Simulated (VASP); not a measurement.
Here is a VASP 6.6.1 calculation.

Contents of INCAR:

```
  ALGO = Normal
  EDIFF = 1E-7
  EDIFFG = -0.005
  ENCUT = 600
  GGA = PE
  IBRION = 2
  ISIF = 3
  ISMEAR = -1
  LASPH = T
  LCHARG = F
  LREAL = F
  LWAVE = F
  NELM = 60
  NSW = 60
  PREC = Accurate
  PSTRESS = 25.0
  SIGMA = 0.05
```

KPOINTS

```
k-points
0
Gamma
  7 7 4
```

Contents of POSCAR:

```
K
1.0
    5.5167671759      0.0000000000      0.0000000000
   -2.7583835880      4.7776605211      0.0000000000
    0.0000000000      0.0000000000      7.8338093898
K
4
Direct
    0.0000000000      0.0000000000      0.0000000000
    0.0000000000      0.0000000000      0.5000000000
    0.3333333333      0.6666666667      0.2500000000
    0.6666666667      0.3333333333      0.7500000000
```

Potentials or basis: VASP PAW PBE potentials, release 64 (K_sv).

The run is started by

```sh
$ cat potpaw_PBE.64/K_sv/POTCAR > POTCAR
$ mpirun -np 1 vasp_std > vasp.out
```

Problem. What does it give for the relaxed cell?

Solution. a = 4.176 Å, b = 4.176 Å, c = 13.552 Å, α = 90.00°, β = 90.00°, γ = 120.00°.

Problem. Predict the space group after relaxing (to 0.1 Å).

Solution. P6_3/mmc (No. 194).

The path:
| step | energy change (eV) | largest force (eV/Å) | pressure (GPa) | volume (Å³) |
| --- | --- | --- | --- | --- |
| 1 | 0.0000 | 0.0000 | 2.98 | 206.48 |
| 2 | -0.0914 | 0.0000 | 2.73 | 211.10 |
| 3 | -0.2863 | 0.0000 | 2.20 | 222.40 |
| 4 | -0.3064 | 0.0000 | 2.18 | 222.38 |
| 5 | -0.3625 | 0.0000 | 2.15 | 221.63 |
| 6 | -0.4415 | 0.0000 | 2.22 | 217.26 |
| 7 | -0.4854 | 0.0000 | 3.01 | 198.59 |
| 8 | 3.3497 | 0.0000 | 10.44 | 134.97 |
| 9 | -0.4534 | 0.0000 | 3.37 | 192.84 |
| 10 | 0.2497 | 0.0000 | 5.72 | 167.32 |
| 11 | -0.3129 | 0.0000 | 4.06 | 183.48 |
| 12 | -0.1454 | 0.0000 | 4.66 | 176.99 |
| 13 | -0.2097 | 0.0000 | 4.45 | 179.17 |
| 14 | -0.2281 | 0.0000 | 4.38 | 179.87 |
| 15 | -0.2559 | 0.0000 | 4.23 | 181.31 |
| 16 | -0.2791 | 0.0000 | 4.15 | 182.16 |
| 17 | -0.3465 | 0.0000 | 3.92 | 184.72 |
| 18 | -0.4709 | 0.0000 | 3.49 | 189.91 |
| 19 | -0.6815 | 0.0000 | 2.75 | 200.51 |
| 20 | -0.7476 | 0.0000 | 2.51 | 204.51 |
| 21 | -0.7551 | 0.0000 | 2.48 | 204.99 |
| 22 | -0.7538 | 0.0000 | 2.48 | 204.91 |
| 23 | -0.7499 | 0.0000 | 2.50 | 204.65 |

Caveat: the cell is relaxed towards a set pressure, so the run minimises the enthalpy, not the energy; a cell axis changed by over 15 % at a fixed basis, so the end point is rough.

Run time: the PBE cell relaxation behind this (4 atoms in its input) took 26 min of wall time on one MPI rank of AMD EPYC 9R45 (Zen 5). The host was shared with other jobs.
